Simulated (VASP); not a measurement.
# Au (Fm-3m) in VASP: single point with r2SCAN

Aim: the single point of Au with r2SCAN.

Program: VASP 6.6.1. These are calculated values, not measurements. Logs are shortened: lines on timing, memory, paths and dates and some standing lists are left out, and cuts for length are marked.

## 1. The cell of the first run

It takes space group Fm-3m (No. 225, cubic). Conventional cell: a = 4.124 Å, b = 4.124 Å, c = 4.124 Å, α = 90.00°, β = 90.00°, γ = 90.00°. Within 3.8 Å of Au (site symmetry m-3m) lie 12 Au at 2.92 Å.

## 2. Single point, r2SCAN

Input file POSCAR:

```
Au
1.0
    0.0000000000      2.0620957256      2.0620957256
    2.0620957256      0.0000000000      2.0620957256
    2.0620957256      2.0620957256      0.0000000000
Au
1
Direct
    0.0000000000      0.0000000000      0.0000000000
```

Input file INCAR.step1:

```
SYSTEM = Au
  PREC = Accurate
  ENCUT = 550
  ISMEAR = 0
  SIGMA = 0.1
  LREAL = .False.
  LASPH = .True.
  NELM = 120
  NBANDS = 12
  GGA = PE
  ALGO = Normal
  EDIFF = 1E-5
  LWAVE = .True.
  LCHARG = .False.
  GGA_COMPAT = .False.
```

Input file INCAR.step2:

```
SYSTEM = Au
  PREC = Accurate
  ENCUT = 550
  EDIFF = 1E-6
  ISMEAR = 0
  SIGMA = 0.1
  LREAL = .False.
  LASPH = .True.
  NELM = 120
  ALGO = Normal
  ISIF = 2
  LWAVE = .False.
  LCHARG = .True.
  METAGGA = R2SCAN
  LMIXTAU = .True.
  LELF = .True.
  LVHAR = .True.
  NBANDS = 12
  ISTART = 1
  GGA_COMPAT = .False.
```

Input file KPOINTS:

```
regular mesh
0
Gamma
  18 18 18
  0 0 0
```

Potentials or basis: VASP PAW PBE potentials, release 64 (Au).

Launch:

```console
cat potpaw_PBE.64/Au/POTCAR > POTCAR
cp INCAR.step1 INCAR
mpirun -np 1 vasp_std > vasp.out
cp INCAR.step2 INCAR
mpirun -np 1 vasp_std > vasp.out
```

OUTCAR:

```text
SYSTEM = Au
   PREC = Accurate
   ENCUT = 550
   EDIFF = 1E-6
   ISMEAR = 0
   LREAL = .False.
   LASPH = .True.
   NELM = 120
   ISIF = 2
   METAGGA = R2SCAN
   ISTART = 1

 ion  position               nearest neighbor table
   1  0.000  0.000  0.000-

  LATTYP: Found a face centered cubic cell.
 ALAT       =     4.1241914512

  Lattice vectors:

 A1 = (   0.0000000000,   2.0620957256,   2.0620957256)
 A2 = (   2.0620957256,   0.0000000000,   2.0620957256)
 A3 = (   2.0620957256,   2.0620957256,   0.0000000000)

Analysis of symmetry for initial positions (statically):
=====================================================================
 Subroutine PRICEL returns:
 Original cell was already a primitive cell.

 Routine SETGRP: Setting up the symmetry group for a
 face centered cubic supercell.

 Subroutine GETGRP returns: Found 48 space group operations
 (whereof 48 operations were pure point group operations)
 out of a pool of 48 trial point group operations.

The static configuration has the point symmetry O_h .

Analysis of symmetry for dynamics (positions and initial velocities):
=====================================================================
 Subroutine PRICEL returns:
 Original cell was already a primitive cell.

 Routine SETGRP: Setting up the symmetry group for a
 face centered cubic supercell.

 Subroutine GETGRP returns: Found 48 space group operations
 (whereof 48 operations were pure point group operations)
 out of a pool of 48 trial point group operations.

The dynamic configuration has the point symmetry O_h .

 Subroutine INISYM returns: Found 48 space group operations
 (whereof 48 operations are pure point group operations),
 and found     1 'primitive' translations

----------------------------------------------------------------------------------------

                                     Primitive cell

  volume of cell :      17.5370

  direct lattice vectors                    reciprocal lattice vectors
     0.000000000  2.062095726  2.062095726    -0.242471770  0.242471770  0.242471770
     2.062095726  0.000000000  2.062095726     0.242471770 -0.242471770  0.242471770
     2.062095726  2.062095726  0.000000000     0.242471770  0.242471770 -0.242471770

  length of vectors
     2.916243742  2.916243742  2.916243742     0.419973425  0.419973425  0.419973425

  position of ions in fractional coordinates (direct lattice)
     0.000000000  0.000000000  0.000000000

  ion indices of the primitive-cell ions
   primitive index   ion index
                 1           1

----------------------------------------------------------------------------------------

 KPOINTS: regular mesh

Automatic generation of k-mesh.
 Grid dimensions read from file:
 generate k-points for:   18   18   18

 Generating k-lattice:

  Cartesian coordinates                     Fractional coordinates (reciprocal lattice)
    -0.013470654  0.013470654  0.013470654     0.055555556  0.000000000  0.000000000
     0.013470654 -0.013470654  0.013470654     0.000000000  0.055555556  0.000000000
     0.013470654  0.013470654 -0.013470654     0.000000000  0.000000000  0.055555556

  Length of vectors
     0.023331857  0.023331857  0.023331857

  Shift w.r.t. Gamma in fractional coordinates (k-lattice)
     0.000000000  0.000000000  0.000000000

 Subroutine IBZKPT returns following result:
 ===========================================

 Found    195 irreducible k-points:

 Following reciprocal coordinates:
            Coordinates               Weight
  0.000000  0.000000  0.000000      1.000000
  0.055556  0.000000  0.000000      8.000000
  0.111111  0.000000  0.000000      8.000000
  0.166667  0.000000  0.000000      8.000000
  0.222222  0.000000  0.000000      8.000000
  0.277778  0.000000  0.000000      8.000000
[... 16 lines left out ...]
 -0.277778  0.055556  0.000000     24.000000
 -0.222222  0.055556  0.000000     24.000000
 [... further k-points ...]
   k-points           NKPTS =    195   k-points in BZ     NKDIM =    195   number of bands    NBANDS=     12
   number of dos      NEDOS =    301   number of ions     NIONS =      1
   total plane-waves  NPLWV =  13824
   dimension x,y,z NGX =    24 NGY =   24 NGZ =   24
   dimension x,y,z NGXF=    48 NGYF=   48 NGZF=   48
   ions per type =               1
   NGX,Y,Z   is equivalent  to a cutoff of  13.68, 13.68, 13.68 a.u.
   NGXF,Y,Z  is equivalent  to a cutoff of  27.36, 27.36, 27.36 a.u.
 SYSTEM =  Au
   PREC   = accura    normal or accurate (medium, high low for compatibility)
   ISTART =      1    job   : 0-new  1-cont  2-samecut
   ICHARG =      0    charge: 1-file 2-atom 10-const
   ISPIN  =      1    spin polarized calculation?
   LNONCOLLINEAR =      F non collinear calculations
   LSORBIT =      F    spin-orbit coupling
   LASPH  =      T    aspherical Exc in radial PAW
   ENCUT  =  550.0 eV  40.42 Ry    6.36 a.u.   5.58  5.58  5.58*2*pi/ulx,y,z
   NELM   =    120;   NELMIN=  2; NELMDL=  0     # of ELM steps
   EDIFF  = 0.1E-05   stopping-criterion for ELM
   LREAL  =      F    real-space projection
[... 7 lines left out ...]
   TEBEG  =    0.0;   TEEND  =   0.0 temperature during run
   PSTRESS=    0.0 pullay stress
   NELECT =      11.0000    total number of electrons
   NUPDOWN=      -1.0000    fix difference up-down
   EMIN   =  10.00;   EMAX   =-10.00  energy-range for DOS
   EFERMI =   0.00;   METHOD = LEGACY
   ISMEAR =     0;   SIGMA  =   0.10  broadening in eV -4-tet -1-fermi 0-gaus
   EFERMI_NEDOS =   21; number of points for ismear=-14 and -15
   IALGO  =     38    algorithm
   IMIX   =      4    mixing-type and parameters
     AMIX     =   0.40;   BMIX     =  1.00
     AMIX_MAG =   1.60;   BMIX_MAG =  1.00
  volume/ion in A,a.u.               =      17.54       118.35
  Fermi-wavevector in a.u.,A,eV,Ry     =   1.401372  2.648210 26.719729  1.963845
  Thomas-Fermi vector in A             =   2.524240
   LORBIT       =      0    0 simple, 1 ext, 2 COOP (PROOUT), +10 PAW based schemes
   METAGGA = R2SCAN    functional components
   LHFCALC =     F    Hartree Fock is set to
   AEXX    =    0.0000 exact exchange contribution
   IVDW    =     0    specifies the selected vdW correction
   LEPSILON=     F    determine dielectric tensor
   LRPA    =     F    only Hartree local field effects (RPA)
 non-spin polarized calculation
 Gauss-broadening in eV      SIGMA  =   0.10
  energy-cutoff  :      550.00
  volume of cell :       17.54
 maximum number of plane-waves:       532
   NGX = 11   NGY = 11   NGZ = 11

 number of electron      11.0000001 magnetization

 Free energy of the ion-electron system (eV)
  ---------------------------------------------------
  ext. energy  EPLUGINS =         0.00000000
  ---------------------------------------------------
  free energy    TOTEN  =       -50.59651933 eV

  energy without entropy =      -50.59536473  energy(sigma->0) =      -50.59594203

 E-fermi :   8.8182     XC(G=0): -13.4263

 val. band max:        8.7970027613   @ k =   0.5000   0.2778   0.1111
 cond. band min:       8.8575300467   @ k =   0.5000   0.1667   0.0556
 fundamental gap:      0.0605272854
 Fermi energy:         8.8182342614

 k-point     1 :       0.0000    0.0000    0.0000
  band No.  band energies     occupation
      1      -0.9241      2.00000
      2       4.0637      2.00000
      3       4.0637      2.00000
      4       4.0637      2.00000
      5       5.5202      2.00000
      6       5.5202      2.00000
      7      24.2112      0.00000
      8      28.1290      0.00000
      9      28.1290      0.00000
     10      28.1290      0.00000
     11      33.3074      0.00000
     12      37.4595      0.00000

 k-point     2 :       0.0556    0.0000    0.0000
  band No.  band energies     occupation
      1      -0.8150      2.00000
      2       4.0300      2.00000
      3       4.1007      2.00000
      4       4.1007      2.00000
      5       5.5040      2.00000
      6       5.5040      2.00000
      7      24.3313      0.00000
      8      27.3983      0.00000
      9      28.2489      0.00000
     10      28.2489      0.00000
     11      33.8776      0.00000
     12      36.1936      0.00000

 k-point     3 :       0.1111    0.0000    0.0000
  band No.  band energies     occupation
      1      -0.4965      2.00000
      2       3.9459      2.00000
      3       4.1970      2.00000
      4       4.1970      2.00000
      5       5.4719      2.00000
      6       5.4719      2.00000
      7      24.5677      0.00000
      8      25.8935      0.00000
      9      28.5837      0.00000
     10      28.5837      0.00000
     11      33.3673      0.00000
     12      35.5470      0.00000
[... 286 lines left out ...]
 k-point    23 :      -0.2778    0.0556    0.0000
  band No.  band energies     occupation
      1       1.3380      2.00000
      2       4.1590      2.00000
      3       4.3218      2.00000
      4       4.3632      2.00000
      5       5.7241      2.00000
      6       6.2524      2.00000
      7      18.5174      0.00000
      8      24.8561      0.00000
      9      27.2858      0.00000
     10      29.9137      0.00000
     11      31.2512      0.00000
     12      32.6726      0.00000

 k-point    24 :      -0.2222    0.0556    0.0000
  band No.  band energies     occupation
      1       0.8732      2.00000
      2       3.8452      2.00000
      3       4.3665      2.00000
      4       4.3965      2.00000
      5       5.4435      2.00000
      6       5.9164      2.00000
      7      20.8059      0.00000
      8      25.2209      0.00000
      9      27.9148      0.00000
     10      30.4764      0.00000
     11      30.8224      0.00000
     12      32.4350      0.00000

 [... further k-points ...]

------------------------ aborting loop because EDIFF is reached ----------------------------------------

  FORCE on cell =-STRESS in cart. coord.  units (eV):
  Direction    XX          YY          ZZ          XY          YZ          ZX
  --------------------------------------------------------------------------------------
  -------------------------------------------------------------------------------------
  Total        0.0319522      0.0319522      0.0319522      0.0000000      0.0000000     -0.0000000
  in kB        2.9191421      2.9191421      2.9191421      0.0000000      0.0000000     -0.0000000
  external PRESSURE =       2.9191421 kB  Pullay stress =       0.0000000 kB

 VOLUME and BASIS-vectors are now :
 -----------------------------------------------------------------------------
  energy-cutoff  :      550.00
  volume of cell :       17.54
      direct lattice vectors                 reciprocal lattice vectors
     0.000000000  2.062095726  2.062095726    -0.242471770  0.242471770  0.242471770
     2.062095726  0.000000000  2.062095726     0.242471770 -0.242471770  0.242471770
     2.062095726  2.062095726  0.000000000     0.242471770  0.242471770 -0.242471770

 POSITION                                       TOTAL-FORCE (eV/Angst)
 -----------------------------------------------------------------------------------
      0.00000      0.00000      0.00000         0.000000      0.000000      0.000000
 -----------------------------------------------------------------------------------
    total drift:                               -0.000000      0.000000     -0.000000

  FREE ENERGIE OF THE ION-ELECTRON SYSTEM (eV)
  ---------------------------------------------------
  free  energy   TOTEN  =       -50.5965193278 eV

  energy  without entropy=      -50.5953647347  energy(sigma->0) =      -50.59594203
```

Wall time 96 s (1 thread of Intel Xeon 8481C, shared host); peak memory 0.18 GiB.

What came out:

```
Free energy            : -50.5965 eV
Pressure               : 0.3 GPa
Band gap on the k mesh : zero (an odd number of electrons rules out a gap without spin polarisation)
```

Caveat: the PAW data sets were made with another functional, which shifts forces and pressure a little; spin-orbit coupling is left out, which moves the levels of the heavy elements.

The gap in the log of VASP goes by the Fermi energy; the results here count the filled bands.